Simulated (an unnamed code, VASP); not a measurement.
**SiO2 in VASP and in the unnamed code**

File INCAR:

```
PREC = Accurate
ENCUT = 520
EDIFF = 1E-6
ISMEAR = 0
SIGMA = 0.05
LREAL = F
LASPH = T
NELM = 80
ALGO = Normal
ISIF = 2
LWAVE = F
LCHARG = F
GGA = CA
NBANDS = 25
```

File KPOINTS:

```
regular mesh
0
Gamma
  6 6 8
```

Contents of POSCAR:

```
SiO2
1.0
    4.2050000000      0.0000000000      0.0000000000
    0.0000000000      4.2050000000      0.0000000000
    0.0000000000      0.0000000000      2.8529000000
Si O
2 4
Direct
    0.5000000000      0.5000000000      0.5000000000
    0.0000000000      0.0000000000      0.0000000000
    0.6944252994      0.6944252994      0.0000000000
    0.1944252994      0.8055747006      0.5000000000
    0.3055747006      0.3055747006      0.0000000000
    0.8055747006      0.1944252994      0.5000000000
```

Input for the unnamed code:

```yaml
crystal:
  lattice:
    - [4.205, 0.0, 0.0]
    - [0.0, 4.205, 0.0]
    - [0.0, 0.0, 2.8529]
  atoms:
    - { symbol: Si, position: [0.5, 0.5, 0.5] }
    - { symbol: Si, position: [0.0, 0.0, 0.0] }
    - { symbol: O, position: [0.6944252994, 0.6944252994, 0.0] }
    - { symbol: O, position: [0.1944252994, 0.8055747006, 0.5] }
    - { symbol: O, position: [0.3055747006, 0.3055747006, 0.0] }
    - { symbol: O, position: [0.8055747006, 0.1944252994, 0.5] }
basis:
  ecutwfc: 520.0
kpoints:
  mp_grid: { grid: [6, 6, 8] }
hamiltonian:
  xc: lda
  pseudopotentials: { kind: paw, paw: { folder: soft_1 } }
scf:
  occupations: { method: gaussian, width: 0.05 }
output:
  forces: true
  stress: true
  eigenvalues: true
```

Alike in both runs: task single point; functional LDA; k mesh 6 × 6 × 8; occupations gaussian, width 0.05 eV; no spin polarisation.

|  | VASP | unnamed code |
| --- | --- | --- |
| version | VASP 6.6.1 | unnamed code |
| potentials or method | VASP PAW LDA potentials, release 64 (Si, O), cutoff 520 eV | scalar-relativistic, plane waves, PAW |
| valence electrons in the cell | 32 | 32 |

The unnamed code gave:

```
gap on the k mesh at the Fermi level (eV)                     : 3.98
least direct gap on the mesh (eV)                             : 3.98
pressure (GPa)                                                : -27.4
traceless stress, the component that is largest in VASP (GPa) : -17.12
rms of the force components (eV/Å)                            : 0.023
```

Q: What did VASP give for the same quantities?

A: gap on the k mesh at the Fermi level (eV): 3.98; least direct gap on the mesh (eV): 3.98; pressure (GPa): -26.6; traceless stress, the component that is largest in VASP (GPa): -16.80; rms of the force components (eV/Å): 0.019.

LDA's correlation is that of Perdew and Zunger in VASP and of Perdew and Wang (1992) in the unnamed code. Atom by atom the forces differ by 0.005 eV/Å (rms over components).

Time and hardware:

|  | VASP | unnamed code |
| --- | --- | --- |
| wall time | not given | 4.5 s |
| run on | 1 core | 2 threads |
| processor | Intel Xeon 6975P-C | Arm Neoverse N1 |
| launch command | `mpirun -np 1 vasp_std > vasp.out` | `dft run input.yaml --threads 2 --pin off --max-ram 4096MiB --backend cpu --events-out ev --progress --plain --runs-dir out` |

Each run was timed once on a shared host, so it is rough. A time includes anything else that the run computed. The unnamed code was a development build.
